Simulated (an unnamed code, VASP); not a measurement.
Two plane-wave programs on LaB2Ir3

The input INCAR:

```
ALGO = Normal
EDIFF = 1E-6
ENCUT = 500
GGA = CA
GGA_COMPAT = F
ISIF = 2
ISMEAR = -1
LASPH = T
LCHARG = T
LELF = T
LMAXMIX = 6
LREAL = F
LVHAR = T
LWAVE = F
NBANDS = 31
NELM = 200
PREC = Accurate
SIGMA = 0.1
```

The input KPOINTS:

```
k-points
0
Gamma
  6 6 8
```

File POSCAR:

```
LaB2Ir3
1.0
    5.5430000000      0.0000000000      0.0000000000
   -2.7715000000      4.8003790000      0.0000000000
    0.0000000000      0.0000000000      3.1160000000
La B Ir
1 2 3
Direct
    0.0000000000      0.0000000000      0.0000000000
    0.3333333333      0.6666666667      0.0000000000
    0.6666666667      0.3333333333      0.0000000000
    0.5000000000      0.0000000000      0.5000000000
    0.5000000000      0.5000000000      0.5000000000
    0.0000000000      0.5000000000      0.5000000000
```

Input for the unnamed code:

```yaml
crystal:
  lattice:
    - [5.543, 0.0, 0.0]
    - [-2.7715, 4.800379, 0.0]
    - [0.0, 0.0, 3.116]
  atoms:
    - { symbol: La, position: [0.0, 0.0, 0.0] }
    - { symbol: B, position: [0.3333333333333333, 0.6666666666666666, 0.0] }
    - { symbol: B, position: [0.6666666666666666, 0.3333333333333333, 0.0] }
    - { symbol: Ir, position: [0.5, 0.0, 0.5] }
    - { symbol: Ir, position: [0.5, 0.5, 0.5] }
    - { symbol: Ir, position: [0.0, 0.5, 0.5] }
kpoints:
  mp_grid:
    grid: [6, 6, 8]
hamiltonian:
  xc: lda
  pseudopotentials:
    kind: paw
scf:
  occupations:
    method: fermi_dirac
    width: 0.1
output:
  stress: true
```

Alike in both runs: task single point; functional LDA; k mesh 6 × 6 × 8; occupations fermi-dirac, width 0.1 eV; no spin polarisation.

```csv
,VASP,unnamed code
version,VASP 6.6.1,unnamed code
potentials or method,"VASP PAW LDA potentials, release 64 (La, B, Ir), cutoff 500 eV","plane waves, PAW"
valence electrons in the cell,44,68
```

|  | VASP | unnamed code | unnamed code less VASP |
| --- | --- | --- | --- |
| pressure (GPa) | -6.1 | -7.4 | -1.21 |
| traceless stress, the component that is largest in VASP (GPa) | 0.33 | 0.29 | -0.041 |

LDA's correlation is that of Perdew and Zunger in VASP and of Perdew and Wang (1992) in the unnamed code. VASP's potentials hold 44 valence electrons a cell and the unnamed code's 68, so a difference there can come from the potentials and not from the codes.

Spin-orbit coupling is off throughout.
